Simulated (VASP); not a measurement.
# TaMo2C3 (P6_3/mmc) in VASP: a series of runs, part 2 of 2

VASP 6.6.1. The steps go on from the part before.

### 3 Single point, PBE (9.69 Å³/atom)

This run uses another cell than the first one, of 9.69 Å³/atom.

INCAR reads:

```
SYSTEM = TaMo2C3
PREC = Accurate
ENCUT = 600
EDIFF = 1E-6
ISMEAR = 0
SIGMA = 0.1
LREAL = .FALSE.
LASPH = .TRUE.
NELM = 120
ALGO = Normal
ISIF = 2
LWAVE = .FALSE.
LCHARG = .FALSE.
GGA = PE
NBANDS = 63
GGA_COMPAT = .FALSE.
```

KPOINTS reads:

```
Automatic mesh
0
G
  12 12 2
  0 0 0
```

POSCAR reads:

```
TaMo2C3
1.0
    2.9386239937      0.0000000000      0.0000000000
   -1.4693119968      2.5449230308      0.0000000000
    0.0000000000      0.0000000000     15.5545255646
Ta Mo C
2 4 6
Direct
    0.0000000000      0.0000000000      0.0000000000
    0.0000000000      0.0000000000      0.5000000000
    0.3333333333      0.6666666667      0.6629735500
    0.3333333333      0.6666666667      0.8370264500
    0.6666666667      0.3333333333      0.1629735500
    0.6666666667      0.3333333333      0.3370264500
    0.6666666667      0.3333333333      0.9162839650
    0.3333333333      0.6666666667      0.0837160350
    0.6666666667      0.3333333333      0.7500000000
    0.6666666667      0.3333333333      0.5837160350
    0.3333333333      0.6666666667      0.4162839650
    0.3333333333      0.6666666667      0.2500000000
```

Potentials or basis: VASP PAW PBE potentials, release 64 (Ta_pv, Mo_sv, C).

Launch:

```
> cat potpaw_PBE.64/Ta_pv/POTCAR potpaw_PBE.64/Mo_sv/POTCAR potpaw_PBE.64/C/POTCAR > POTCAR
> mpirun -np 1 vasp_std > vasp.out
```

OUTCAR:

```text
SYSTEM = TaMo2C3
   PREC = Accurate
   ENCUT = 600
   EDIFF = 1E-6
   ISMEAR = 0
   LREAL = .FALSE.
   LASPH = .TRUE.
   NELM = 120
   ISIF = 2
   GGA = PE

 ion  position               nearest neighbor table
   1  0.000  0.000  0.000-   7 2.14   8 2.14   7 2.14   8 2.14   7 2.14   8 2.14   4 3.05   5 3.05
                             4 3.05   5 3.05   5 3.05   4 3.05
   2  0.000  0.000  0.500-  10 2.14  11 2.14  10 2.14  11 2.14  10 2.14  11 2.14   3 3.05   6 3.05
                             3 3.05   6 3.05   6 3.05   3 3.05
   3  0.333  0.667  0.663-  10 2.10  10 2.10  10 2.10   9 2.17   9 2.17   9 2.17   4 2.71   2 3.05
                             2 3.05   2 3.05
   4  0.333  0.667  0.837-   7 2.10   7 2.10   7 2.10   9 2.17   9 2.17   9 2.17   3 2.71   1 3.05
                             1 3.05   1 3.05
   5  0.667  0.333  0.163-   8 2.10   8 2.10   8 2.10  12 2.17  12 2.17  12 2.17   6 2.71   1 3.05
                             1 3.05   1 3.05
   6  0.667  0.333  0.337-  11 2.10  11 2.10  11 2.10  12 2.17  12 2.17  12 2.17   5 2.71   2 3.05
                             2 3.05   2 3.05
   7  0.667  0.333  0.916-   4 2.10   4 2.10   4 2.10   1 2.14   1 2.14   1 2.14
   8  0.333  0.667  0.084-   5 2.10   5 2.10   5 2.10   1 2.14   1 2.14   1 2.14
   9  0.667  0.333  0.750-   3 2.17   4 2.17   3 2.17   4 2.17   3 2.17   4 2.17
  10  0.667  0.333  0.584-   3 2.10   3 2.10   3 2.10   2 2.14   2 2.14   2 2.14
  11  0.333  0.667  0.416-   6 2.10   6 2.10   6 2.10   2 2.14   2 2.14   2 2.14
  12  0.333  0.667  0.250-   5 2.17   6 2.17   5 2.17   6 2.17   5 2.17   6 2.17

  LATTYP: Found a hexagonal cell.
 ALAT       =     2.9386239937
 C/A-ratio  =     5.2931322952

  Lattice vectors:

 A1 = (   2.9386239937,   0.0000000000,   0.0000000000)
 A2 = (  -1.4693119968,   2.5449230308,   0.0000000000)
 A3 = (   0.0000000000,   0.0000000000,  15.5545255646)

Analysis of symmetry for initial positions (statically):
=====================================================================
 Subroutine PRICEL returns:
 Original cell was already a primitive cell.

 Routine SETGRP: Setting up the symmetry group for a
 hexagonal supercell.

 Subroutine GETGRP returns: Found 24 space group operations
 (whereof 12 operations were pure point group operations)
 out of a pool of 24 trial point group operations.

The static configuration has the point symmetry D_3d.
 The point group associated with its full space group is D_6h.

Analysis of symmetry for dynamics (positions and initial velocities):
=====================================================================
 Subroutine PRICEL returns:
 Original cell was already a primitive cell.

 Routine SETGRP: Setting up the symmetry group for a
 hexagonal supercell.

 Subroutine GETGRP returns: Found 24 space group operations
 (whereof 12 operations were pure point group operations)
 out of a pool of 24 trial point group operations.

The dynamic configuration has the point symmetry D_3d.
 The point group associated with its full space group is D_6h.

 Subroutine INISYM returns: Found 24 space group operations
 (whereof 12 operations are pure point group operations),
 and found     1 'primitive' translations

----------------------------------------------------------------------------------------

                                     Primitive cell

  volume of cell :     116.3256

  direct lattice vectors                    reciprocal lattice vectors
     2.938623994  0.000000000  0.000000000     0.340295323  0.196469596  0.000000000
    -1.469311997  2.544923031  0.000000000     0.000000000  0.392939192  0.000000000
     0.000000000  0.000000000 15.554525565     0.000000000  0.000000000  0.064289971

  length of vectors
     2.938623994  2.938623994 15.554525565     0.392939192  0.392939192  0.064289971

[... 95 lines left out ...]
   LNONCOLLINEAR =      F non collinear calculations
   LSORBIT =      F    spin-orbit coupling
   LASPH  =      T    aspherical Exc in radial PAW
   ENCUT  =  600.0 eV  44.10 Ry    6.64 a.u.   5.87  5.87 31.07*2*pi/ulx,y,z
   NELM   =    120;   NELMIN=  2; NELMDL= -5     # of ELM steps
   EDIFF  = 0.1E-05   stopping-criterion for ELM
   LREAL  =      F    real-space projection
   EDIFFG = 0.1E-04   stopping-criterion for IOM
   NSW    =      0    number of steps for IOM
   IBRION =     -1    ionic relax: 0-MD 1-quasi-New 2-CG
   NFREE  =      0    steps in history (QN), initial steepest desc. (CG)
   ISIF   =      2    stress and relaxation
   ISYM   =      2    0-nonsym 1-usesym 2-fastsym
   POTIM  = 0.5000    time-step for ionic-motion
   TEBEG  =    0.0;   TEEND  =   0.0 temperature during run
   PSTRESS=    0.0 pullay stress
   NELECT =     102.0000    total number of electrons
   NUPDOWN=      -1.0000    fix difference up-down
   EMIN   =  10.00;   EMAX   =-10.00  energy-range for DOS
   EFERMI =   0.00;   METHOD = LEGACY
   ISMEAR =     0;   SIGMA  =   0.10  broadening in eV -4-tet -1-fermi 0-gaus
   EFERMI_NEDOS =   21; number of points for ismear=-14 and -15
   IALGO  =     38    algorithm
   IMIX   =      4    mixing-type and parameters
     AMIX     =   0.40;   BMIX     =  1.00
     AMIX_MAG =   1.60;   BMIX_MAG =  1.00
  volume/ion in A,a.u.               =       9.69        65.42
  Fermi-wavevector in a.u.,A,eV,Ry     =   1.566931  2.961069 33.405994  2.455271
  Thomas-Fermi vector in A             =   2.669186
   LORBIT       =      0    0 simple, 1 ext, 2 COOP (PROOUT), +10 PAW based schemes
   GGA     = PE    functional components
   LHFCALC =     F    Hartree Fock is set to
   AEXX    =    0.0000 exact exchange contribution
   IVDW    =     0    specifies the selected vdW correction
   LEPSILON=     F    determine dielectric tensor
   LRPA    =     F    only Hartree local field effects (RPA)
 non-spin polarized calculation
 Gauss-broadening in eV      SIGMA  =   0.10
  energy-cutoff  :      600.00
  volume of cell :      116.33
 maximum number of plane-waves:      3916
 NGX is ok and might be reduce to    24

 number of electron     102.0000012 magnetization

 Free energy of the ion-electron system (eV)
  ---------------------------------------------------
  ext. energy  EPLUGINS =         0.00000000
  ---------------------------------------------------
  free energy    TOTEN  =      -124.21856031 eV

  energy without entropy =     -124.20091923  energy(sigma->0) =     -124.20973977

 E-fermi :  12.6026     XC(G=0): -13.9286

 val. band max:       12.5994290333   @ k =   0.2500   0.0833   0.5000
 cond. band min:      12.6156224993   @ k =   0.1667  -0.0000   0.5000
 fundamental gap:      0.0161934660
 Fermi energy:        12.6026349793

 k-point     1 :       0.0000    0.0000    0.0000
  band No.  band energies     occupation
      1     -49.2543      2.00000
      2     -49.2542      2.00000
      3     -49.1871      2.00000
      4     -49.1870      2.00000
      5     -23.9695      2.00000
      6     -23.8491      2.00000
[... 1573 lines left out ...]
     62      15.8276      0.00000
     63      16.3154      0.00000

 [... further k-points ...]

------------------------ aborting loop because EDIFF is reached ----------------------------------------

  FORCE on cell =-STRESS in cart. coord.  units (eV):
  Direction    XX          YY          ZZ          XY          YZ          ZX
  --------------------------------------------------------------------------------------
  -------------------------------------------------------------------------------------
  Total       28.4881068     28.4881068     28.5908803      0.0000000      0.0000000     -0.0000000
  in kB      392.3726525    392.3726525    393.7881736      0.0000000      0.0000000     -0.0000000
  external PRESSURE =     392.8444929 kB  Pullay stress =       0.0000000 kB

 VOLUME and BASIS-vectors are now :
 -----------------------------------------------------------------------------
  energy-cutoff  :      600.00
  volume of cell :      116.33
      direct lattice vectors                 reciprocal lattice vectors
     2.938623994  0.000000000  0.000000000     0.340295323  0.196469596  0.000000000
    -1.469311997  2.544923031  0.000000000     0.000000000  0.392939192  0.000000000
     0.000000000  0.000000000 15.554525565     0.000000000  0.000000000  0.064289971

 POSITION                                       TOTAL-FORCE (eV/Angst)
 -----------------------------------------------------------------------------------
      0.00000      0.00000      0.00000        -0.000000     -0.000000      0.000000
      0.00000      0.00000      7.77726        -0.000000     -0.000000      0.000000
     -0.00000      1.69662     10.31224        -0.000000     -0.000000      0.004555
     -0.00000      1.69662     13.01955        -0.000000      0.000000     -0.004555
      1.46931      0.84831      2.53498         0.000000      0.000000      0.004555
      1.46931      0.84831      5.24229         0.000000      0.000000     -0.004555
      1.46931      0.84831     14.25236        -0.000000     -0.000000     -0.037794
     -0.00000      1.69662      1.30216         0.000000     -0.000000      0.037794
      1.46931      0.84831     11.66589        -0.000000     -0.000000      0.000000
      1.46931      0.84831      9.07943         0.000000     -0.000000      0.037794
     -0.00000      1.69662      6.47510         0.000000     -0.000000     -0.037794
     -0.00000      1.69662      3.88863         0.000000     -0.000000      0.000000
 -----------------------------------------------------------------------------------
    total drift:                               -0.000000      0.000000      0.000000

  FREE ENERGIE OF THE ION-ELECTRON SYSTEM (eV)
  ---------------------------------------------------
  free  energy   TOTEN  =      -124.2185603073 eV

  energy  without entropy=     -124.2009192312  energy(sigma->0) =     -124.20973977
```

It took 8.4 min on 1 thread of Oxide Virtual Turin-like, shared host; peak memory 0.39 GiB.

Results:

```yaml
Free_energy: -124.2186 eV
Pressure: 39.3 GPa
Largest_force: 0.038 eV/Å
Band_gap_on_the_k_mesh: zero (bands 51 and 52 overlap by 2.12 eV)
```

Forces on the atoms (eV/Å):
```
Ta   0.000  0.000  0.000
Ta   0.000  0.000  0.000
Mo   0.000  0.000  0.005
Mo   0.000  0.000 -0.005
Mo   0.000  0.000  0.005
Mo   0.000  0.000 -0.005
C    0.000  0.000 -0.038
C    0.000  0.000  0.038
C    0.000  0.000  0.000
C    0.000  0.000  0.038
C    0.000  0.000 -0.038
C    0.000  0.000  0.000
```

Caveat: the cell stands under pressure; spin-orbit coupling is left out, which moves the levels of the heavy elements.

The gap in the log of VASP goes by the Fermi energy; the results here count the filled bands.